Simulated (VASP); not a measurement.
# SnTe3As (Pm-3m) in VASP: further runs

SnTe3As is run at these levels: PBE; tasks: single point, relaxation of cell and atoms.

All numbers are computed with VASP 6.6.1; they aren't measurements. Logs are shortened: lines on timing, memory, paths and dates and some standing lists are left out, and cuts for length are marked.

**1. The cell of the first run**

The structure is cubic, space group Pm-3m (No. 221). Conventional cell: a = 5.659 Å, b = 5.659 Å, c = 5.659 Å, α = 90.00°, β = 90.00°, γ = 90.00°. Within 3.7 Å of Sn (site symmetry m-3m) lie 6 Te at 2.83 Å. Te (site symmetry 4/mmm) has 2 Sn at 2.83 Å within 3.7 Å. Within 5.3 Å of As (site symmetry m-3m) lie 12 Te at 4.00 Å and 8 Sn at 4.90 Å.

The cell was generated, and may not be a known phase.

**2. Single point, PBE**

Input file INCAR:

```
PREC = Accurate ; ENCUT = 500
EDIFF = 1E-6 ; ISMEAR = 0
SIGMA = 0.1 ; LREAL = F
LASPH = T ; NELM = 120
ALGO = Normal ; ISIF = 2
LWAVE = F ; LCHARG = F
GGA = PE ; NBANDS = 26
GGA_COMPAT = F
```

Input file KPOINTS:

```
Automatic mesh
0
Gamma
  4 4 4
```

Input file POSCAR:

```
SnTe3As
1.0
    5.6590720923      0.0000000000      0.0000000000
    0.0000000000      5.6590720923      0.0000000000
    0.0000000000      0.0000000000      5.6590720923
Sn Te As
1 3 1
Direct
    0.0000000000      0.0000000000      0.0000000000
    0.5000000000      0.0000000000      0.0000000000
    0.0000000000      0.5000000000      0.0000000000
    0.0000000000      0.0000000000      0.5000000000
    0.5000000000      0.5000000000      0.5000000000
```

Potentials or basis: VASP PAW PBE potentials, release 64 (Sn_d, Te, As).

Command:

```sh
$ cat potpaw_PBE.64/Sn_d/POTCAR potpaw_PBE.64/Te/POTCAR potpaw_PBE.64/As/POTCAR > POTCAR
$ mpirun -np 1 vasp_std > vasp.out
```

OUTCAR:

```text
PREC = Accurate
   ENCUT = 500
   EDIFF = 1E-6
   ISMEAR = 0
   LREAL = F
   LASPH = T
   NELM = 120
   ISIF = 2
   GGA = PE

 ion  position               nearest neighbor table
   1  0.000  0.000  0.000-   2 2.83   3 2.83   4 2.83   4 2.83   3 2.83   2 2.83
   2  0.500  0.000  0.000-   1 2.83   1 2.83
   3  0.000  0.500  0.000-   1 2.83   1 2.83
   4  0.000  0.000  0.500-   1 2.83   1 2.83
   5  0.500  0.500  0.500-

  LATTYP: Found a simple cubic cell.
 ALAT       =     5.6590720923

  Lattice vectors:

 A1 = (   5.6590720923,   0.0000000000,   0.0000000000)
 A2 = (   0.0000000000,   5.6590720923,   0.0000000000)
 A3 = (   0.0000000000,   0.0000000000,   5.6590720923)

Analysis of symmetry for initial positions (statically):
=====================================================================
 Subroutine PRICEL returns:
 Original cell was already a primitive cell.

 Routine SETGRP: Setting up the symmetry group for a
 simple cubic supercell.

 Subroutine GETGRP returns: Found 48 space group operations
 (whereof 48 operations were pure point group operations)
 out of a pool of 48 trial point group operations.

The static configuration has the point symmetry O_h .

Analysis of symmetry for dynamics (positions and initial velocities):
=====================================================================
 Subroutine PRICEL returns:
 Original cell was already a primitive cell.

 Routine SETGRP: Setting up the symmetry group for a
 simple cubic supercell.

 Subroutine GETGRP returns: Found 48 space group operations
 (whereof 48 operations were pure point group operations)
 out of a pool of 48 trial point group operations.

The dynamic configuration has the point symmetry O_h .

 Subroutine INISYM returns: Found 48 space group operations
 (whereof 48 operations are pure point group operations),
 and found     1 'primitive' translations

----------------------------------------------------------------------------------------

                                     Primitive cell

  volume of cell :     181.2323

  direct lattice vectors                    reciprocal lattice vectors
     5.659072092  0.000000000  0.000000000     0.176707415  0.000000000  0.000000000
     0.000000000  5.659072092  0.000000000     0.000000000  0.176707415  0.000000000
     0.000000000  0.000000000  5.659072092     0.000000000  0.000000000  0.176707415

  length of vectors
     5.659072092  5.659072092  5.659072092     0.176707415  0.176707415  0.176707415

  position of ions in fractional coordinates (direct lattice)
     0.000000000  0.000000000  0.000000000
     0.500000000  0.000000000  0.000000000
     0.000000000  0.500000000  0.000000000
     0.000000000  0.000000000  0.500000000
     0.500000000  0.500000000  0.500000000

  ion indices of the primitive-cell ions
   primitive index   ion index
                 1           1
                 2           2
                 3           3
                 4           4
                 5           5

----------------------------------------------------------------------------------------

 KPOINTS: Automatic mesh

Automatic generation of k-mesh.
 Grid dimensions read from file:
 generate k-points for:    4    4    4

 Generating k-lattice:

  Cartesian coordinates                     Fractional coordinates (reciprocal lattice)
     0.044176854  0.000000000  0.000000000     0.250000000  0.000000000  0.000000000
     0.000000000  0.044176854  0.000000000     0.000000000  0.250000000  0.000000000
     0.000000000  0.000000000  0.044176854     0.000000000  0.000000000  0.250000000

  Length of vectors
     0.044176854  0.044176854  0.044176854

  Shift w.r.t. Gamma in fractional coordinates (k-lattice)
     0.000000000  0.000000000  0.000000000

 Subroutine IBZKPT returns following result:
 ===========================================

 Found     10 irreducible k-points:

 Following reciprocal coordinates:
            Coordinates               Weight
  0.000000  0.000000  0.000000      1.000000
  0.250000  0.000000  0.000000      6.000000
  0.500000  0.000000  0.000000      3.000000
  0.250000  0.250000  0.000000     12.000000
  0.500000  0.250000  0.000000     12.000000
  0.500000  0.500000  0.000000      3.000000
  0.250000  0.250000  0.250000      8.000000
  0.500000  0.250000  0.250000     12.000000
  0.500000  0.500000  0.250000      6.000000
  0.500000  0.500000  0.500000      1.000000
   k-points           NKPTS =     10   k-points in BZ     NKDIM =     10   number of bands    NBANDS=     26
   number of dos      NEDOS =    301   number of ions     NIONS =      5
   total plane-waves  NPLWV =  74088
   dimension x,y,z NGX =    42 NGY =   42 NGZ =   42
   dimension x,y,z NGXF=    84 NGYF=   84 NGZF=   84
   ions per type =               1   3   1
   NGX,Y,Z   is equivalent  to a cutoff of  12.34, 12.34, 12.34 a.u.
   NGXF,Y,Z  is equivalent  to a cutoff of  24.68, 24.68, 24.68 a.u.
 SYSTEM =  unknown system
   PREC   = accura    normal or accurate (medium, high low for compatibility)
   ISTART =      0    job   : 0-new  1-cont  2-samecut
   ICHARG =      2    charge: 1-file 2-atom 10-const
   ISPIN  =      1    spin polarized calculation?
   LNONCOLLINEAR =      F non collinear calculations
   LSORBIT =      F    spin-orbit coupling
   LASPH  =      T    aspherical Exc in radial PAW
   ENCUT  =  500.0 eV  36.75 Ry    6.06 a.u.  10.32 10.32 10.32*2*pi/ulx,y,z
   NELM   =    120;   NELMIN=  2; NELMDL= -5     # of ELM steps
   EDIFF  = 0.1E-05   stopping-criterion for ELM
   LREAL  =      F    real-space projection
   EDIFFG = 0.1E-04   stopping-criterion for IOM
   NSW    =      0    number of steps for IOM
   IBRION =     -1    ionic relax: 0-MD 1-quasi-New 2-CG
   NFREE  =      0    steps in history (QN), initial steepest desc. (CG)
   ISIF   =      2    stress and relaxation
   ISYM   =      2    0-nonsym 1-usesym 2-fastsym
   POTIM  = 0.5000    time-step for ionic-motion
   TEBEG  =    0.0;   TEEND  =   0.0 temperature during run
   PSTRESS=    0.0 pullay stress
   NELECT =      37.0000    total number of electrons
   NUPDOWN=      -1.0000    fix difference up-down
   EMIN   =  10.00;   EMAX   =-10.00  energy-range for DOS
   EFERMI =   0.00;   METHOD = LEGACY
   ISMEAR =     0;   SIGMA  =   0.10  broadening in eV -4-tet -1-fermi 0-gaus
   EFERMI_NEDOS =   21; number of points for ismear=-14 and -15
   IALGO  =     38    algorithm
   IMIX   =      4    mixing-type and parameters
     AMIX     =   0.40;   BMIX     =  1.00
     AMIX_MAG =   1.60;   BMIX_MAG =  1.00
  volume/ion in A,a.u.               =      36.25       244.60
  Fermi-wavevector in a.u.,A,eV,Ry     =   0.963970  1.821639 12.643052  0.929238
  Thomas-Fermi vector in A             =   2.093561
   LORBIT       =      0    0 simple, 1 ext, 2 COOP (PROOUT), +10 PAW based schemes
   GGA     = PE    functional components
   LHFCALC =     F    Hartree Fock is set to
   AEXX    =    0.0000 exact exchange contribution
   IVDW    =     0    specifies the selected vdW correction
   LEPSILON=     F    determine dielectric tensor
   LRPA    =     F    only Hartree local field effects (RPA)
 non-spin polarized calculation
 Gauss-broadening in eV      SIGMA  =   0.10
  energy-cutoff  :      500.00
  volume of cell :      181.23
 maximum number of plane-waves:      4636
 NGX is ok and might be reduce to    42

 number of electron      37.0000016 magnetization

 Free energy of the ion-electron system (eV)
  ---------------------------------------------------
  ext. energy  EPLUGINS =         0.00000000
  ---------------------------------------------------
  free energy    TOTEN  =       -13.71583767 eV

  energy without entropy =      -13.67390838  energy(sigma->0) =      -13.69487303

 E-fermi :   3.7753     XC(G=0):  -8.6336

 val. band max:        3.7021156332   @ k =   0.5000   0.2500   0.0000
 cond. band min:       3.8307587647   @ k =   0.5000   0.2500   0.2500
 fundamental gap:      0.1286431315
 Fermi energy:         3.7752875058

 k-point     1 :       0.0000    0.0000    0.0000
  band No.  band energies     occupation
      1     -18.0451      2.00000
      2     -18.0451      2.00000
      3     -17.9626      2.00000
      4     -17.9626      2.00000
      5     -17.9626      2.00000
      6      -8.5391      2.00000
[... 18 lines left out ...]
     25       8.2177      0.00000
     26       8.5837      0.00000

 k-point     2 :       0.2500    0.0000    0.0000
  band No.  band energies     occupation
      1     -18.0451      2.00000
      2     -18.0441      2.00000
      3     -17.9631      2.00000
      4     -17.9631      2.00000
      5     -17.9626      2.00000
      6      -8.3502      2.00000
[... 18 lines left out ...]
     25       9.2450      0.00000
     26       9.2775      0.00000

 k-point     3 :       0.5000    0.0000    0.0000
  band No.  band energies     occupation
      1     -18.0451      2.00000
      2     -18.0431      2.00000
      3     -17.9636      2.00000
      4     -17.9636      2.00000
      5     -17.9627      2.00000
      6      -8.0460      2.00000
[... 18 lines left out ...]
     25      10.2280      0.00000
     26      10.3513      0.00000

 k-point     4 :       0.2500    0.2500    0.0000
  band No.  band energies     occupation
      1     -18.0446      2.00000
      2     -18.0436      2.00000
      3     -17.9636      2.00000
      4     -17.9631      2.00000
      5     -17.9631      2.00000
      6      -8.1583      2.00000
[... 18 lines left out ...]
     25       9.3000      0.00000
     26       9.4426      0.00000
[... 90 lines left out ...]
      1     -18.0436      2.00000
      2     -18.0426      2.00000
      3     -17.9641      2.00000
      4     -17.9641      2.00000
      5     -17.9636      2.00000
      6      -7.6349      2.00000
[... 18 lines left out ...]
     25       8.9772      0.00000
     26      10.0805      0.00000

 k-point     9 :       0.5000    0.5000    0.2500
  band No.  band energies     occupation
      1     -18.0431      2.00000
      2     -18.0420      2.00000
      3     -17.9645      2.00000
      4     -17.9641      2.00000
      5     -17.9641      2.00000
      6      -7.2307      2.00000
[... 18 lines left out ...]
     25       8.7882      0.00000
     26       9.9073      0.00000

 k-point    10 :       0.5000    0.5000    0.5000
  band No.  band energies     occupation
      1     -18.0420      2.00000
      2     -18.0420      2.00000
      3     -17.9645      2.00000
      4     -17.9645      2.00000
      5     -17.9645      2.00000
      6      -6.9077      2.00000
[... 18 lines left out ...]
     25       7.0823      0.00000
     26       9.1046      0.00000

------------------------ aborting loop because EDIFF is reached ----------------------------------------

  FORCE on cell =-STRESS in cart. coord.  units (eV):
  Direction    XX          YY          ZZ          XY          YZ          ZX
  --------------------------------------------------------------------------------------
  -------------------------------------------------------------------------------------
  Total        0.0710735      0.0710735      0.0710735     -0.0000000     -0.0000000     -0.0000000
  in kB        0.6283227      0.6283227      0.6283227     -0.0000000     -0.0000000     -0.0000000
  external PRESSURE =       0.6283227 kB  Pullay stress =       0.0000000 kB

 VOLUME and BASIS-vectors are now :
 -----------------------------------------------------------------------------
  energy-cutoff  :      500.00
  volume of cell :      181.23
      direct lattice vectors                 reciprocal lattice vectors
     5.659072092  0.000000000  0.000000000     0.176707415  0.000000000  0.000000000
     0.000000000  5.659072092  0.000000000     0.000000000  0.176707415  0.000000000
     0.000000000  0.000000000  5.659072092     0.000000000  0.000000000  0.176707415

 POSITION                                       TOTAL-FORCE (eV/Angst)
 -----------------------------------------------------------------------------------
      0.00000      0.00000      0.00000         0.000000      0.000000      0.000000
      2.82954      0.00000      0.00000         0.000000      0.000000      0.000000
      0.00000      2.82954      0.00000         0.000000      0.000000      0.000000
      0.00000      0.00000      2.82954         0.000000      0.000000      0.000000
      2.82954      2.82954      2.82954         0.000000      0.000000      0.000000
 -----------------------------------------------------------------------------------
    total drift:                               -0.000000      0.000000     -0.000000

  FREE ENERGIE OF THE ION-ELECTRON SYSTEM (eV)
  ---------------------------------------------------
  free  energy   TOTEN  =       -13.7158376692 eV

  energy  without entropy=      -13.6739083825  energy(sigma->0) =      -13.69487303
```

It took 2.6 min on 1 thread of Intel Xeon 8259CL, shared host; peak memory 0.24 GiB.

Results:

```yaml
Free_energy: -13.7158 eV
Pressure: 0.1 GPa
Band_gap_on_the_k_mesh: zero (an odd number of electrons rules out a gap without spin polarisation)
```

Levels at points of the mesh, in eV from the Fermi level:
| k point | band 15 | band 16 | band 17 | band 18 | band 19 | band 20 | band 21 | band 22 | band 23 | band 24 |
| --- | --- | --- | --- | --- | --- | --- | --- | --- | --- | --- |
| (0.00, 0.00, 0.00) | -1.30 | -1.30 | -0.62 | -0.62 | -0.62 | 0.97 | 0.97 | 0.97 | 4.44 | 4.44 |
| (0.50, 0.00, 0.00) | -1.65 | -1.02 | -0.69 | -0.52 | -0.52 | 0.33 | 0.33 | 1.02 | 2.53 | 4.93 |
| (0.50, 0.50, 0.00) | -1.29 | -1.29 | -0.70 | -0.60 | 0.32 | 0.32 | 0.59 | 2.01 | 2.39 | 2.39 |
| (0.50, 0.50, 0.50) | -0.67 | 0.63 | 0.63 | 0.63 | 0.69 | 0.69 | 0.69 | 1.58 | 1.58 | 1.58 |

Caveat: spin-orbit coupling is left out, which moves the levels of the heavy elements; an odd number of electrons without spin polarisation forces a metal; a magnetic or distorted state may lie lower.

[end of part 1 of 2]

The gap in the log of VASP goes by the Fermi energy; the results here count the filled bands.